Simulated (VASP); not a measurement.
A run of VASP 6.6.1 is set up as follows.

INCAR

```
ALGO = Normal
EDIFF = 1E-6
ENCUT = 500
GGA_COMPAT = F
ISIF = 2
ISMEAR = 0
LASPH = T
LCHARG = F
LREAL = F
LWAVE = F
NBANDS = 24
NELM = 120
PREC = Accurate
SIGMA = 0.1
```

File KPOINTS:

```
k-points
0
Gamma
  5 5 39
```

The input POSCAR:

```
Ag
1.0
    6.6349644139     -0.0000398061      0.1567624956
   -0.0000488718      8.1483225200      0.0041375681
    2.2319434345      1.3584768211      0.9153028048
Ag
3
Direct
    0.0000000000      0.6666666667      0.0000000000
    0.0000000000      0.3333333333      0.0000000000
    0.0000000000      0.0000000000      0.0000000000
```

Potentials or basis: VASP PAW LDA potentials, release 64 (Ag).

The run is started by

```bash
$ cat potpaw_LDA.64/Ag/POTCAR > POTCAR
$ mpirun -np 1 vasp_std > vasp.out
```

Question: Estimate the pressure.

Answer: 5.8 GPa.

Question: What does it give for the band gap on the k mesh?

Answer: Zero (an odd number of electrons rules out a gap without spin polarisation).

Stress tensor (GPa, compression positive):
```
 8.69 -0.13  0.21
-0.13  8.51  0.00
 0.21  0.00  0.17
```

Caveat: the stress differs along the axes, from 0 to 9 GPa.

Timing: the LDA single point behind this (3 atoms in its input) took 21 min of wall time on one MPI rank of virtual AMD Turin. The host was shared with other jobs, which can slow a run.
